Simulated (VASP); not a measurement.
# CrGe6Mo2 (Fmmm) in VASP: further runs

Runs on CrGe6Mo2. Level: PBE. Tasks: single point.

All numbers are computed with VASP 6.6.1; they aren't measurements. Logs are shortened: lines on timing, memory, paths and dates and some standing lists are left out, and cuts for length are marked.

## 1. The cell of the first run

The structure is orthorhombic, space group Fmmm (No. 69). Conventional cell: a = 4.678 Å, b = 8.224 Å, c = 14.022 Å, α = 90.00°, β = 90.00°, γ = 90.00°. Within 3.5 Å of Cr (site symmetry mmm) lie 10 Ge at 2.66 to 2.79 Å and 4 Mo at 3.30 Å. Within 3.5 Å of Ge (site symmetry m2m) lie 9 Ge at 2.65 to 3.29 Å and 2 Mo at 2.68 Å and 3 Cr at 2.69 to 2.79 Å. Ge (site symmetry m) has 9 Ge at 2.65 to 3.35 Å and 1 Cr at 2.66 Å and 4 Mo at 2.69 to 2.79 Å within 3.5 Å. Mo (site symmetry mm2) has 10 Ge at 2.68 to 2.79 Å and 2 Cr at 3.30 Å and 2 Mo at 3.31 Å within 3.5 Å.

## 2. Single point, PBE

INCAR reads:

```
SYSTEM = CrGe6Mo2
ALGO = Normal
EDIFF = 1E-7
ENCUT = 520
GGA = PE
ISIF = 2
ISMEAR = 0
LASPH = .True.
LCHARG = .True.
LELF = .True.
LREAL = .False.
LVHAR = .True.
LWAVE = .False.
NBANDS = 72
NELM = 80
PREC = Accurate
SIGMA = 0.1
```

KPOINTS reads:

```
k-points
0
Gamma
  4 4 4
  0 0 0
```

POSCAR reads:

```
CrGe6Mo2
1.0
    0.0000000000      4.1121621000      7.0111961000
    2.3388320000      0.0000000000      7.0111961000
    2.3388320000      4.1121621000      0.0000000000
Cr Ge Mo
1 6 2
Direct
    0.0000000000      0.0000000000      0.0000000000
    0.6608100000      0.3391900000      0.6608100000
    0.9965000000      0.6740770000      0.3259230000
    0.3259230000      0.0035000000      0.9965000000
    0.3391900000      0.6608100000      0.3391900000
    0.6740770000      0.9965000000      0.0035000000
    0.0035000000      0.3259230000      0.6740770000
    0.3335760000      0.3335760000      0.6664240000
    0.6664240000      0.6664240000      0.3335760000
```

Potentials or basis: VASP PAW PBE potentials, release 64 (Cr_pv, Ge_d, Mo_sv).

Started as:

```sh
> cat potpaw_PBE.64/Cr_pv/POTCAR potpaw_PBE.64/Ge_d/POTCAR potpaw_PBE.64/Mo_sv/POTCAR > POTCAR
> mpirun -np 1 vasp_std > vasp.out
```

OUTCAR:

```text
SYSTEM = CrGe6Mo2
   EDIFF = 1E-7
   ENCUT = 520
   GGA = PE
   ISIF = 2
   ISMEAR = 0
   LASPH = .True.
   LREAL = .False.
   NELM = 80
   PREC = Accurate

 ion  position               nearest neighbor table
   1  0.000  0.000  0.000-   3 2.66   4 2.66   6 2.66   7 2.66   2 2.69   2 2.69   5 2.69   5 2.69
                             2 2.79   5 2.79   9 3.30   8 3.30   9 3.30   8 3.30
   2  0.661  0.339  0.661-   5 2.65   8 2.68   9 2.68   1 2.69   1 2.69   6 2.73   7 2.73   5 2.76
                             5 2.76   1 2.79
   3  0.996  0.674  0.326-   6 2.65   1 2.66   8 2.69   8 2.69   9 2.71   5 2.73   6 2.76   6 2.76
                             8 2.79   7 2.80
   4  0.326  0.004  0.996-   7 2.65   1 2.66   9 2.69   9 2.69   8 2.71   5 2.73   7 2.76   7 2.76
                             9 2.79   6 2.80
   5  0.339  0.661  0.339-   2 2.65   8 2.68   9 2.68   1 2.69   1 2.69   3 2.73   4 2.73   2 2.76
                             2 2.76   1 2.79
   6  0.674  0.996  0.004-   3 2.65   1 2.66   8 2.69   8 2.69   9 2.71   2 2.73   3 2.76   3 2.76
                             8 2.79   4 2.80
   7  0.004  0.326  0.674-   4 2.65   1 2.66   9 2.69   9 2.69   8 2.71   2 2.73   4 2.76   4 2.76
                             9 2.79   3 2.80
   8  0.334  0.334  0.666-   2 2.68   5 2.68   3 2.69   3 2.69   6 2.69   6 2.69   4 2.71   7 2.71
                             6 2.79   3 2.79   1 3.30   1 3.30   9 3.31   9 3.31
   9  0.666  0.666  0.334-   2 2.68   5 2.68   4 2.69   4 2.69   7 2.69   7 2.69   3 2.71   6 2.71
                             4 2.79   7 2.79   1 3.30   1 3.30   8 3.31   8 3.31

  LATTYP: Found a face centered orthorhombic cell.
 ALAT       =     4.6776640000
 B/A-ratio  =     1.7582118339
 C/A-ratio  =     2.9977339544

  Lattice vectors:

 A1 = (   0.0000000000,   4.1121621000,   7.0111961000)
 A2 = (   2.3388320000,   0.0000000000,   7.0111961000)
 A3 = (   2.3388320000,   4.1121621000,   0.0000000000)

Analysis of symmetry for initial positions (statically):
=====================================================================
 Subroutine PRICEL returns:
 Original cell was already a primitive cell.

 Routine SETGRP: Setting up the symmetry group for a
 face centered orthorhombic supercell.

 Subroutine GETGRP returns: Found  8 space group operations
 (whereof  8 operations were pure point group operations)
 out of a pool of  8 trial point group operations.

The static configuration has the point symmetry D_2h.

Analysis of symmetry for dynamics (positions and initial velocities):
=====================================================================
 Subroutine PRICEL returns:
 Original cell was already a primitive cell.

 Routine SETGRP: Setting up the symmetry group for a
 face centered orthorhombic supercell.

 Subroutine GETGRP returns: Found  8 space group operations
 (whereof  8 operations were pure point group operations)
 out of a pool of  8 trial point group operations.

The dynamic configuration has the point symmetry D_2h.

 Subroutine INISYM returns: Found  8 space group operations
 (whereof  8 operations are pure point group operations),
 and found     1 'primitive' translations

----------------------------------------------------------------------------------------

                                     Primitive cell

  volume of cell :     134.8625

  direct lattice vectors                    reciprocal lattice vectors
     0.000000000  4.112162100  7.011196100    -0.213781922  0.121590537  0.071314508
     2.338832000  0.000000000  7.011196100     0.213781922 -0.121590537  0.071314508
     2.338832000  4.112162100  0.000000000     0.213781922  0.121590537 -0.071314508

  length of vectors
     8.128145415  7.391008448  4.730751765     0.256071724  0.256071724  0.256071724

  position of ions in fractional coordinates (direct lattice)
     0.000000000  0.000000000  0.000000000
     0.660810000  0.339190000  0.660810000
     0.996500000  0.674077000  0.325923000
     0.325923000  0.003500000  0.996500000
     0.339190000  0.660810000  0.339190000
     0.674077000  0.996500000  0.003500000
     0.003500000  0.325923000  0.674077000
     0.333576000  0.333576000  0.666424000
     0.666424000  0.666424000  0.333576000

  ion indices of the primitive-cell ions
   primitive index   ion index
                 1           1
                 2           2
                 3           3
                 4           4
                 5           5
                 6           6
                 7           7
                 8           8
                 9           9

----------------------------------------------------------------------------------------

 KPOINTS: k-points

Automatic generation of k-mesh.
 Grid dimensions read from file:
 generate k-points for:    4    4    4

 Generating k-lattice:

  Cartesian coordinates                     Fractional coordinates (reciprocal lattice)
    -0.053445480  0.030397634  0.017828627     0.250000000  0.000000000  0.000000000
     0.053445480 -0.030397634  0.017828627     0.000000000  0.250000000  0.000000000
     0.053445480  0.030397634 -0.017828627    -0.000000000 -0.000000000  0.250000000

  Length of vectors
     0.064017931  0.064017931  0.064017931

  Shift w.r.t. Gamma in fractional coordinates (k-lattice)
     0.000000000  0.000000000  0.000000000

 Subroutine IBZKPT returns following result:
 ===========================================

 Found     18 irreducible k-points:

 Following reciprocal coordinates:
            Coordinates               Weight
  0.000000  0.000000  0.000000      1.000000
  0.250000  0.000000  0.000000      8.000000
  0.500000  0.000000  0.000000      4.000000
  0.250000  0.250000  0.000000      2.000000
  0.500000  0.250000  0.000000      8.000000
 -0.250000  0.250000  0.000000      4.000000
[... 10 lines left out ...]
 -0.250000  0.250000  0.500000      2.000000
  0.000000  0.500000  0.500000      1.000000
   k-points           NKPTS =     18   k-points in BZ     NKDIM =     18   number of bands    NBANDS=     72
   number of dos      NEDOS =    301   number of ions     NIONS =      9
   total plane-waves  NPLWV = 120960
   dimension x,y,z NGX =    60 NGY =   56 NGZ =   36
   dimension x,y,z NGXF=   120 NGYF=  112 NGZF=   72
   ions per type =               1   6   2
   NGX,Y,Z   is equivalent  to a cutoff of  12.27, 12.60, 12.65 a.u.
   NGXF,Y,Z  is equivalent  to a cutoff of  24.54, 25.19, 25.30 a.u.
 SYSTEM =  CrGe6Mo2
   PREC   = accura    normal or accurate (medium, high low for compatibility)
   ISTART =      0    job   : 0-new  1-cont  2-samecut
   ICHARG =      2    charge: 1-file 2-atom 10-const
   ISPIN  =      1    spin polarized calculation?
   LNONCOLLINEAR =      F non collinear calculations
   LSORBIT =      F    spin-orbit coupling
   LASPH  =      T    aspherical Exc in radial PAW
   ENCUT  =  520.0 eV  38.22 Ry    6.18 a.u.  15.11 13.74  8.80*2*pi/ulx,y,z
   NELM   =     80;   NELMIN=  2; NELMDL= -5     # of ELM steps
   EDIFF  = 0.1E-06   stopping-criterion for ELM
   LREAL  =      F    real-space projection
   EDIFFG = 0.1E-05   stopping-criterion for IOM
   NSW    =      0    number of steps for IOM
   IBRION =     -1    ionic relax: 0-MD 1-quasi-New 2-CG
   NFREE  =      0    steps in history (QN), initial steepest desc. (CG)
   ISIF   =      2    stress and relaxation
   ISYM   =      2    0-nonsym 1-usesym 2-fastsym
   POTIM  = 0.5000    time-step for ionic-motion
   TEBEG  =    0.0;   TEEND  =   0.0 temperature during run
   PSTRESS=    0.0 pullay stress
   NELECT =     124.0000    total number of electrons
   NUPDOWN=      -1.0000    fix difference up-down
   EMIN   =  10.00;   EMAX   =-10.00  energy-range for DOS
   EFERMI =   0.00;   METHOD = LEGACY
   ISMEAR =     0;   SIGMA  =   0.10  broadening in eV -4-tet -1-fermi 0-gaus
   EFERMI_NEDOS =   21; number of points for ismear=-14 and -15
   IALGO  =     38    algorithm
   IMIX   =      4    mixing-type and parameters
     AMIX     =   0.40;   BMIX     =  1.00
     AMIX_MAG =   1.60;   BMIX_MAG =  1.00
  volume/ion in A,a.u.               =      14.98       101.12
  Fermi-wavevector in a.u.,A,eV,Ry     =   1.591909  3.008272 34.479539  2.534175
  Thomas-Fermi vector in A             =   2.690376
   LORBIT       =      0    0 simple, 1 ext, 2 COOP (PROOUT), +10 PAW based schemes
   GGA     = PE    functional components
   LHFCALC =     F    Hartree Fock is set to
   AEXX    =    0.0000 exact exchange contribution
   IVDW    =     0    specifies the selected vdW correction
   LEPSILON=     F    determine dielectric tensor
   LRPA    =     F    only Hartree local field effects (RPA)
 non-spin polarized calculation
 Gauss-broadening in eV      SIGMA  =   0.10
  energy-cutoff  :      520.00
  volume of cell :      134.86
 maximum number of plane-waves:      3664
   NGX = 31   NGY = 27   NGZ = 17

 number of electron     123.9999985 magnetization

 Free energy of the ion-electron system (eV)
  ---------------------------------------------------
  ext. energy  EPLUGINS =         0.00000000
  ---------------------------------------------------
  free energy    TOTEN  =       -59.04587107 eV

  energy without entropy =      -59.03659521  energy(sigma->0) =      -59.04123314

 E-fermi :   9.8715     XC(G=0): -12.7220

 val. band max:        9.8339641684   @ k =  -0.2500   0.5000   0.2500
 cond. band min:       9.9529032125   @ k =   0.0000   0.5000   0.5000
 fundamental gap:      0.1189390442
 Fermi energy:         9.8714884963

 k-point     1 :       0.0000    0.0000    0.0000
  band No.  band energies     occupation
      1     -50.8867      2.00000
      2     -50.8755      2.00000
      3     -33.0446      2.00000
      4     -33.0239      2.00000
      5     -32.9525      2.00000
      6     -25.0854      2.00000
[... 64 lines left out ...]
     71      12.9441      0.00000
     72      13.4473      0.00000
[... 1273 lines left out ...]
     71      13.6414      0.00000
     72      14.5601      0.00000

------------------------ aborting loop because EDIFF is reached ----------------------------------------

  FORCE on cell =-STRESS in cart. coord.  units (eV):
  Direction    XX          YY          ZZ          XY          YZ          ZX
  --------------------------------------------------------------------------------------
  -------------------------------------------------------------------------------------
  Total        0.1149590      0.1850058      0.3191003      0.0000000      0.0000000      0.0000000
  in kB        1.3657217      2.1978827      3.7909360      0.0000000      0.0000000      0.0000000
  external PRESSURE =       2.4515135 kB  Pullay stress =       0.0000000 kB

 VOLUME and BASIS-vectors are now :
 -----------------------------------------------------------------------------
  energy-cutoff  :      520.00
  volume of cell :      134.86
      direct lattice vectors                 reciprocal lattice vectors
     0.000000000  4.112162100  7.011196100    -0.213781922  0.121590537  0.071314508
     2.338832000  0.000000000  7.011196100     0.213781922 -0.121590537  0.071314508
     2.338832000  4.112162100  0.000000000     0.213781922  0.121590537 -0.071314508

 POSITION                                       TOTAL-FORCE (eV/Angst)
 -----------------------------------------------------------------------------------
      0.00000      0.00000      0.00000         0.000000      0.000000      0.000000
      2.33883      5.43472      7.01120         0.000000      0.007429      0.000000
      2.33883      5.43802     11.71274         0.000000      0.018703      0.009246
      2.33883      5.43802      2.30965         0.000000      0.018703     -0.009246
      2.33883      2.78961      7.01120         0.000000     -0.007429      0.000000
      2.33883      2.78631     11.71274         0.000000     -0.018703      0.009246
      2.33883      2.78631      2.30965         0.000000     -0.018703     -0.009246
      2.33883      4.11216      4.67753         0.000000      0.000000      0.045678
      2.33883      4.11216      9.34486         0.000000      0.000000     -0.045678
 -----------------------------------------------------------------------------------
    total drift:                               -0.000000     -0.000000      0.000000

  FREE ENERGIE OF THE ION-ELECTRON SYSTEM (eV)
  ---------------------------------------------------
  free  energy   TOTEN  =       -59.0458710669 eV

  energy  without entropy=      -59.0365952138  energy(sigma->0) =      -59.04123314
```

Run time: 2.7 min. Hardware: 1 thread of Intel Xeon 6975P-C (Granite Rapids), shared host; peak memory 0.41 GiB.

What came out:

* Free energy: -59.0459 eV
* Pressure: 0.2 GPa
* Largest force: 0.046 eV/Å
* Band gap on the k mesh: zero (bands 62 and 63 overlap by 0.51 eV)

Forces on the atoms (eV/Å):
```
Cr   0.000  0.000  0.000
Ge   0.000  0.007  0.000
Ge   0.000  0.019  0.009
Ge   0.000  0.019 -0.009
Ge   0.000 -0.007  0.000
Ge   0.000 -0.019  0.009
Ge   0.000 -0.019 -0.009
Mo   0.000  0.000  0.046
Mo   0.000  0.000 -0.046
```

Levels at points of the mesh, in eV from the Fermi level:
```csv
k point,band 58,band 59,band 60,band 61,band 62,band 63,band 64,band 65,band 66,band 67
"(0.00, 0.00, 0.00)",-1.90,-1.86,-1.50,-1.28,0.31,2.03,2.05,2.16,2.31,2.49
"(0.50, 0.00, 0.00)",-1.78,-1.35,-1.20,-1.01,-0.05,0.95,0.98,1.60,1.65,1.66
"(0.50, 0.50, 0.00)",-1.45,-1.19,-1.18,-1.15,-0.92,0.89,1.41,1.46,1.47,2.06
"(0.50, 0.00, 0.50)",-1.44,-1.09,-0.36,-0.34,-0.20,-0.20,0.34,0.63,1.03,1.11
"(0.00, 0.50, 0.50)",-0.99,-0.69,-0.69,-0.45,-0.39,0.08,0.22,0.67,1.18,1.54
```

Caveat: the k points lie up to 0.40 Å⁻¹ apart, too coarse for converged energies and pressures of a metal; the run has no spin polarisation.

## 3. Single point, PBE

This run uses another cell than the first one, of the same volume but with other edges.

INCAR reads:

```
SYSTEM = CrGe6Mo2
PREC = Accurate ; ENCUT = 520
EDIFF = 1E-7 ; ISMEAR = 0
SIGMA = 0.2 ; LREAL = .FALSE.
LASPH = .TRUE. ; NELM = 80
ALGO = Normal ; ISIF = 2
LWAVE = .FALSE. ; LCHARG = .FALSE.
GGA = PE ; NBANDS = 72
```

KPOINTS reads:

```
Automatic mesh
0
G
  6 6 6
  0 0 0
```

POSCAR reads:

```
CrGe6Mo2
1.0
    4.6776640000      0.0000000000      0.0000000000
    2.3388320000      4.1121621000      0.0000000000
    2.3388320000      0.0000000000      7.0111961000
Cr Ge Mo
1 6 2
Direct
    0.0000000000      0.0000000000      0.0000000000
    0.3391900000      0.3216200000      1.0000000000
    0.0035000000      0.3224230000      0.6705770000
    0.6740770000      0.3224230000      0.3294230000
    0.6608100000      0.6783800000      1.0000000000
    0.3259230000      0.6775770000      0.6705770000
    0.9965000000      0.6775770000      0.3294230000
    0.6664240000      0.0000000000      0.6671520000
    0.3335760000      0.0000000000      0.3328480000
```

Potentials or basis: VASP PAW PBE potentials, release 64 (Cr_pv, Ge_d, Mo_sv).

Started as:

```sh
> cat potpaw_PBE.64/Cr_pv/POTCAR potpaw_PBE.64/Ge_d/POTCAR potpaw_PBE.64/Mo_sv/POTCAR > POTCAR
> mpirun -np 1 vasp_std > vasp.out
```

It took 4.9 min on 1 thread of Intel Xeon 6975P-C (Granite Rapids), shared host; peak memory 0.49 GiB.

It converged, with:

| Item | Value |
| --- | --- |
| Free energy | -59.0423 eV |
| Pressure | 0.3 GPa |
| Largest force | 0.015 eV/Å |
| Band gap on the k mesh | zero (bands 62 and 63 overlap by 0.52 eV) |

Forces on the atoms (eV/Å):
```
Cr   0.000  0.000  0.000
Ge   0.000  0.009  0.000
Ge   0.000  0.014  0.003
Ge   0.000  0.014 -0.003
Ge   0.000 -0.009  0.000
Ge   0.000 -0.014  0.003
Ge   0.000 -0.014 -0.003
Mo   0.000  0.000  0.005
Mo   0.000  0.000 -0.005
```

Stress tensor (GPa, compression positive):
```
0.22 0.00 0.00
0.00 0.51 0.00
0.00 0.00 0.26
```

Levels at points of the mesh, in eV from the Fermi level:
```tsv
k point	band 60	band 61	band 62	band 63	band 64	band 65
(0.00, 0.00, 0.00)	-1.57	-1.34	0.25	1.97	1.98	2.09
(0.50, 0.00, 0.00)	-1.26	-1.08	-0.11	0.88	0.91	1.53
(0.00, 0.50, 0.00)	-0.42	-0.40	-0.27	-0.27	0.28	0.57
(0.00, 0.00, 0.50)	-1.24	-1.22	-0.99	0.83	1.35	1.40
(0.00, 0.50, 0.50)	-0.75	-0.52	-0.45	0.02	0.15	0.61
```

Caveat: the run has no spin polarisation. Spin polarisation is off, so any magnetic state and its effect on volume and gap are missing.

(Continued in part 2 of 2.)
